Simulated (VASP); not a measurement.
# HfSnS4 (an interface model) in VASP: single point with PBE+D3(BJ)

Aim: the single point of HfSnS4 (an interface model) with PBE+D3(BJ).

Everything below comes from runs of VASP 6.6.1. Logs are shortened: lines on timing, memory, paths and dates and some standing lists are left out, and cuts for length are marked.

## 1. The cell of the first run

The cell holds layers of an interface, 6 atoms: a = 3.641 Å, b = 3.641 Å, c = 24.040 Å, α = 90.00°, β = 90.00°, γ = 120.00°.

## 2. Single point, PBE+D3(BJ)

INCAR reads:

```
ALGO = Normal
DIPOL = 0.5 0.5 0.501
EDIFF = 1E-6
ENCUT = 400
GGA = PE
GGA_COMPAT = False
IDIPOL = 3
ISIF = 2
ISMEAR = 0
IVDW = 12
LASPH = True
LCHARG = False
LDIPOL = True
LREAL = False
LWAVE = False
NBANDS = 33
NELM = 120
NELMDL = -8
PREC = Accurate
SIGMA = 0.04
```

KPOINTS reads:

```
k-points
0
Gamma
  12 12 1
```

POSCAR reads:

```
HfSnS4
1.0
    3.6411310095      0.0000000000      0.0000000000
   -1.8205655048      3.1533119527      0.0000000000
    0.0000000000      0.0000000000     24.0400000000
S Sn Hf
4 1 1
Direct
    0.3333333333      0.6666666667      0.3047372604
    0.6666666667      0.3333333333      0.4288476785
    0.6666666667      0.3333333333      0.5748431045
    0.3333333333      0.6666666667      0.6949294223
    0.0000000000      0.0000000000      0.3668029910
    0.0000000000      0.0000000000      0.6348312237
```

Potentials or basis: VASP PAW PBE potentials, release 64 (S, Sn_d, Hf_pv).

Run with:

```console
cat potpaw_PBE.64/S/POTCAR potpaw_PBE.64/Sn_d/POTCAR potpaw_PBE.64/Hf_pv/POTCAR > POTCAR
mpirun -np 1 vasp_std > vasp.out
```

OUTCAR:

```text
EDIFF = 1E-6
   ENCUT = 400
   GGA = PE
   ISIF = 2
   ISMEAR = 0
   IVDW = 12
   LASPH = True
   LREAL = False
   NELM = 120
   NELMDL = -8
   PREC = Accurate
 IVDW          = 12

 ion  position               nearest neighbor table
   1  0.333  0.667  0.305-   5 2.58   5 2.58   5 2.58
   2  0.667  0.333  0.429-   5 2.58   5 2.58   5 2.58
   3  0.667  0.333  0.575-   6 2.55   6 2.55   6 2.55
   4  0.333  0.667  0.695-   6 2.55   6 2.55   6 2.55
   5  0.000  0.000  0.367-   2 2.58   2 2.58   2 2.58   1 2.58   1 2.58   1 2.58
   6  0.000  0.000  0.635-   3 2.55   3 2.55   3 2.55   4 2.55   4 2.55   4 2.55

  LATTYP: Found a hexagonal cell.
 ALAT       =     3.6411310095
 C/A-ratio  =     6.6023441445

  Lattice vectors:

 A1 = (   3.6411310095,   0.0000000000,   0.0000000000)
 A2 = (  -1.8205655048,   3.1533119527,   0.0000000000)
 A3 = (   0.0000000000,   0.0000000000,  24.0400000000)

Analysis of symmetry for initial positions (statically):
=====================================================================
 Subroutine PRICEL returns:
 Original cell was already a primitive cell.

 Routine SETGRP: Setting up the symmetry group for a
 hexagonal supercell.

 Subroutine GETGRP returns: Found  6 space group operations
 (whereof  6 operations were pure point group operations)
 out of a pool of 24 trial point group operations.

The static configuration has the point symmetry C_3v.

Analysis of symmetry for dynamics (positions and initial velocities):
=====================================================================
 Subroutine PRICEL returns:
 Original cell was already a primitive cell.

 Routine SETGRP: Setting up the symmetry group for a
 hexagonal supercell.

 Subroutine GETGRP returns: Found  6 space group operations
 (whereof  6 operations were pure point group operations)
 out of a pool of 24 trial point group operations.

The dynamic configuration has the point symmetry C_3v.

 Subroutine INISYM returns: Found  6 space group operations
 (whereof  6 operations are pure point group operations),
 and found     1 'primitive' translations

----------------------------------------------------------------------------------------

                                     Primitive cell

  volume of cell :     276.0182

  direct lattice vectors                    reciprocal lattice vectors
     3.641131010  0.000000000  0.000000000     0.274639939  0.158563443  0.000000000
    -1.820565505  3.153311953  0.000000000     0.000000000  0.317126886  0.000000000
     0.000000000  0.000000000 24.040000000     0.000000000  0.000000000  0.041597338

  length of vectors
     3.641131010  3.641131009 24.040000000     0.317126886  0.317126886  0.041597338

  position of ions in fractional coordinates (direct lattice)
     0.333333333  0.666666667  0.304737260
     0.666666667  0.333333333  0.428847678
     0.666666667  0.333333333  0.574843104
     0.333333333  0.666666667  0.694929422
     0.000000000  0.000000000  0.366802991
     0.000000000  0.000000000  0.634831224

  ion indices of the primitive-cell ions
   primitive index   ion index
                 1           1
                 2           2
                 3           3
                 4           4
                 5           5
                 6           6

----------------------------------------------------------------------------------------

 KPOINTS: k-points

Automatic generation of k-mesh.
 Grid dimensions read from file:
 generate k-points for:   12   12    1

 Generating k-lattice:

  Cartesian coordinates                     Fractional coordinates (reciprocal lattice)
     0.022886662  0.013213620  0.000000000     0.083333333  0.000000000  0.000000000
     0.000000000  0.026427240  0.000000000     0.000000000  0.083333333  0.000000000
     0.000000000  0.000000000  0.041597338     0.000000000  0.000000000  1.000000000

  Length of vectors
     0.026427240  0.026427240  0.041597338

  Shift w.r.t. Gamma in fractional coordinates (k-lattice)
     0.000000000  0.000000000  0.000000000

 Subroutine IBZKPT returns following result:
 ===========================================

 Found     19 irreducible k-points:

 Following reciprocal coordinates:
            Coordinates               Weight
  0.000000  0.000000  0.000000      1.000000
  0.083333  0.000000  0.000000      6.000000
  0.166667  0.000000  0.000000      6.000000
  0.250000  0.000000  0.000000      6.000000
  0.333333  0.000000  0.000000      6.000000
  0.416667  0.000000  0.000000      6.000000
[... 11 lines left out ...]
  0.333333  0.250000  0.000000     12.000000
  0.333333  0.333333  0.000000      2.000000
   k-points           NKPTS =     19   k-points in BZ     NKDIM =     19   number of bands    NBANDS=     33
   number of dos      NEDOS =    301   number of ions     NIONS =      6
   total plane-waves  NPLWV =  92160
   dimension x,y,z NGX =    24 NGY =   24 NGZ =  160
   dimension x,y,z NGXF=    48 NGYF=   48 NGZF=  320
   ions per type =               4   1   1
   NGX,Y,Z   is equivalent  to a cutoff of  10.96, 10.96, 11.06 a.u.
   NGXF,Y,Z  is equivalent  to a cutoff of  21.92, 21.92, 22.13 a.u.
 SYSTEM =  unknown system
   PREC   = accura    normal or accurate (medium, high low for compatibility)
   ISTART =      0    job   : 0-new  1-cont  2-samecut
   ICHARG =      2    charge: 1-file 2-atom 10-const
   ISPIN  =      1    spin polarized calculation?
   LNONCOLLINEAR =      F non collinear calculations
   LSORBIT =      F    spin-orbit coupling
   LASPH  =      T    aspherical Exc in radial PAW
   ENCUT  =  400.0 eV  29.40 Ry    5.42 a.u.   5.94  5.94 39.20*2*pi/ulx,y,z
   NELM   =    120;   NELMIN=  2; NELMDL= -8     # of ELM steps
   EDIFF  = 0.1E-05   stopping-criterion for ELM
   LREAL  =      F    real-space projection
   EDIFFG = 0.1E-04   stopping-criterion for IOM
   NSW    =      0    number of steps for IOM
   IBRION =     -1    ionic relax: 0-MD 1-quasi-New 2-CG
   NFREE  =      0    steps in history (QN), initial steepest desc. (CG)
   ISIF   =      2    stress and relaxation
   ISYM   =      2    0-nonsym 1-usesym 2-fastsym
   POTIM  = 0.5000    time-step for ionic-motion
   TEBEG  =    0.0;   TEEND  =   0.0 temperature during run
   PSTRESS=    0.0 pullay stress
   NELECT =      48.0000    total number of electrons
   NUPDOWN=      -1.0000    fix difference up-down
   EMIN   =  10.00;   EMAX   =-10.00  energy-range for DOS
   EFERMI =   0.00;   METHOD = LEGACY
   ISMEAR =     0;   SIGMA  =   0.04  broadening in eV -4-tet -1-fermi 0-gaus
   EFERMI_NEDOS =   21; number of points for ismear=-14 and -15
   IALGO  =     38    algorithm
   IMIX   =      4    mixing-type and parameters
     AMIX     =   0.40;   BMIX     =  1.00
     AMIX_MAG =   1.60;   BMIX_MAG =  1.00
  volume/ion in A,a.u.               =      46.00       310.44
  Fermi-wavevector in a.u.,A,eV,Ry     =   0.913782  1.726798 11.360835  0.834998
  Thomas-Fermi vector in A             =   2.038333
   LORBIT       =      0    0 simple, 1 ext, 2 COOP (PROOUT), +10 PAW based schemes
   GGA     = PE    functional components
   LHFCALC =     F    Hartree Fock is set to
   AEXX    =    0.0000 exact exchange contribution
   IVDW    =    12    specifies the selected vdW correction
   LEPSILON=     F    determine dielectric tensor
   LRPA    =     F    only Hartree local field effects (RPA)
 non-spin polarized calculation
 Gauss-broadening in eV      SIGMA  =   0.04
  energy-cutoff  :      400.00
  volume of cell :      276.02
 maximum number of plane-waves:      5070
 NGX is ok and might be reduce to    24
   NGX = 11   NGY = 11   NGZ = 79

 dipolmoment           0.000000      0.000000     -0.000017 electrons x Angstroem

 number of electron      47.9999995 magnetization

 dipolmoment           0.000000      0.000000      0.004551 electrons x Angstroem

 Free energy of the ion-electron system (eV)
  ---------------------------------------------------
  ext. energy  EPLUGINS =         0.00000000
  ---------------------------------------------------
  free energy    TOTEN  =       -36.09245886 eV

  energy without entropy =      -36.09245886  energy(sigma->0) =      -36.09245886

 E-fermi :  -1.0920     XC(G=0):  -5.1904

 val. band max:       -1.2806944295   @ k =   0.0000   0.0000   0.0000
 cond. band min:      -0.1247099940   @ k =   0.5000   0.0000   0.0000
 fundamental gap:      1.1559844356
 Fermi energy:        -1.0919667671

 k-point     1 :       0.0000    0.0000    0.0000
  band No.  band energies     occupation
      1     -31.9235      2.00000
      2     -31.8115      2.00000
      3     -31.8115      2.00000
      4     -22.4489      2.00000
      5     -22.4489      2.00000
      6     -22.4031      2.00000
[... 25 lines left out ...]
     32       4.2745      0.00000
     33       4.4744      0.00000

 k-point     2 :       0.0833    0.0000    0.0000
  band No.  band energies     occupation
      1     -31.9211      2.00000
      2     -31.8241      2.00000
      3     -31.8143      2.00000
      4     -22.4529      2.00000
      5     -22.4444      2.00000
      6     -22.3999      2.00000
[... 25 lines left out ...]
     32       4.0346      0.00000
     33       4.4751      0.00000
[... 574 lines left out ...]
     32       5.2655      0.00000
     33       5.6020      0.00000

 k-point    19 :       0.3333    0.3333    0.0000
  band No.  band energies     occupation
      1     -31.9394      2.00000
      2     -31.9393      2.00000
      3     -31.8829      2.00000
      4     -22.4683      2.00000
      5     -22.4680      2.00000
      6     -22.3799      2.00000
[... 25 lines left out ...]
     32       4.8561      0.00000
     33       5.8863      0.00000

------------------------ aborting loop because EDIFF is reached ----------------------------------------

 vacuum level on the upper side and lower side of the slab       (xc-potential included)        -0.159        -0.250

 Edisp (eV)   -1.57282

 E8    (eV) :    -0.6807

  FORCE on cell =-STRESS in cart. coord.  units (eV):
  Direction    XX          YY          ZZ          XY          YZ          ZX
  --------------------------------------------------------------------------------------
  -------------------------------------------------------------------------------------
  Total      -0.48065    -0.48065    -0.27465     0.00000     0.00000    -0.00000
  in kB      -2.78999    -2.78999    -1.59426     0.00000     0.00000    -0.00000
  external pressure =       -2.39 kB  Pullay stress =        0.00 kB

 VOLUME and BASIS-vectors are now :
 -----------------------------------------------------------------------------
  energy-cutoff  :      400.00
  volume of cell :      276.02
      direct lattice vectors                 reciprocal lattice vectors
     3.641131010  0.000000000  0.000000000     0.274639939  0.158563443  0.000000000
    -1.820565505  3.153311953  0.000000000     0.000000000  0.317126886  0.000000000
     0.000000000  0.000000000 24.040000000     0.000000000  0.000000000  0.041597338

 POSITION                                       TOTAL-FORCE (eV/Angst)
 -----------------------------------------------------------------------------------
     -0.00000      2.10221      7.32588        -0.000000     -0.000000      0.004309
      1.82057      1.05110     10.30950         0.000000     -0.000000     -0.007436
      1.82057      1.05110     13.81923        -0.000000     -0.000000      0.064897
     -0.00000      2.10221     16.70610         0.000000      0.000000     -0.065964
      0.00000      0.00000      8.81794         0.000000     -0.000000      0.002666
      0.00000      0.00000     15.26134         0.000000      0.000000      0.001527
 -----------------------------------------------------------------------------------
    total drift:                                0.000000     -0.000000     -0.000027

  FREE ENERGIE OF THE ION-ELECTRON SYSTEM (eV)
  ---------------------------------------------------
  free  energy   TOTEN  =       -37.6652743671 eV

  energy  without entropy=      -37.6652743671  energy(sigma->0) =      -37.66527437

 vacuum level on the upper side and lower side of the slab         4.966         4.874
```

Wall time 7.2 min (1 thread of Intel Xeon 8481C, shared host); peak memory 0.35 GiB.

What came out:

* Free energy: -37.6653 eV
* Largest force: 0.066 eV/Å
* Band gap on the k mesh: 1.16 eV (least direct gap 1.81 eV)
* Dispersion energy per atom: -0.262 eV

Forces on the atoms (eV/Å):
```
S    0.000  0.000  0.004
S    0.000  0.000 -0.007
S    0.000  0.000  0.065
S    0.000  0.000 -0.066
Sn   0.000  0.000  0.003
Hf   0.000  0.000  0.002
```

Caveat: spin-orbit coupling is left out, which moves the levels of the heavy elements.
